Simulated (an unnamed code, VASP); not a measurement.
**SnO: VASP beside the unnamed code**

The input INCAR:

```
SYSTEM = SnO
  PREC = Accurate
  ENCUT = 1340
  EDIFF = 1E-6
  ISMEAR = -1
  SIGMA = 0.02
  LREAL = .FALSE.
  LASPH = .TRUE.
  NELM = 120
  ALGO = Normal
  ISIF = 2
  LWAVE = .FALSE.
  LCHARG = .FALSE.
  GGA = PE
  NBANDS = 28
  GGA_COMPAT = .FALSE.
```

The input KPOINTS:

```
Automatic mesh
0
G
  6 6 6
  0 0 0
```

POSCAR

```
SnO
1.0
    3.7167363005      0.0000000000      0.0000000000
    0.0000000000      3.7167363005      0.0000000000
    0.0000000000      0.0000000000      4.8193471432
Sn O
2 2
Direct
    0.0000000000      0.5000000000      0.2433908458
    0.5000000000      0.0000000000      0.7566091542
    0.5000000000      0.5000000000      0.0000000000
    0.0000000000      0.0000000000      0.0000000000
```

Input for the unnamed code:

```yaml
crystal:
  lattice:
    - [3.7167363005, 0.0, 0.0]
    - [0.0, 3.7167363005, 0.0]
    - [0.0, 0.0, 4.8193471432]
  atoms:
    - { symbol: Sn, position: [0.0, 0.5, 0.2433908458] }
    - { symbol: Sn, position: [0.5, 0.0, 0.7566091542] }
    - { symbol: O, position: [0.5, 0.5, 0.0] }
    - { symbol: O, position: [0.0, 0.0, 0.0] }
kpoints:
  mp_grid: { grid: [6, 6, 6] }
  band_path:
    path:
      - [0.0, 0.0, 0.0]
      - [0.0, 0.5, 0.0]
      - [0.5, 0.5, 0.0]
      - [0.0, 0.0, 0.5]
      - [0.0, 0.5, 0.5]
      - [0.5, 0.5, 0.5]
    npoints: 1
hamiltonian:
  xc: pbe
scf:
  occupations: { method: fermi_dirac, width: 0.02 }
  n_extra_bands: 5
output:
  forces: true
  stress: true
  eigenvalues: true
```

Change from the starting cell: epitaxial_xy strain -2.0%.

Alike in both runs: task single point; functional PBE; k mesh 6 × 6 × 6; occupations fermi-dirac, width 0.02 eV; no spin polarisation.

|  | VASP | unnamed code |
| --- | --- | --- |
| version | VASP 6.6.1 | unnamed code |
| potentials or method | VASP PAW PBE potentials, release 64 (Sn_d, O_h) | plane waves, PAW |
| plane-wave cutoff (eV) | 1340 | 420 |
| valence electrons in the cell | 40 | 40 |

The unnamed code gave:

- pressure (GPa): 8.3
- traceless stress, the component that is largest in VASP (GPa): -3.14
- rms of the force components (eV/Å): 0.211

Question: Estimate VASP's values.

Answer: Pressure (GPa): 8.5; traceless stress, the component that is largest in VASP (GPa): -3.11; rms of the force components (eV/Å): 0.246.

Atom by atom the forces differ by 0.035 eV/Å (rms over components).

How long it took:

- unnamed code: 2 s of wall time on 2 threads of an AMD EPYC 7R13 (Zen 3), started by `dft run input.yaml --threads 2 --pin off --max-ram 29491MiB --backend cpu --events-out ev --progress --plain --runs-dir out`.

Each time is that of a single run on a host shared with other jobs, which can slow it. A time includes anything else that the run computed. The unnamed code was a development build. These times show the scale of the cost.
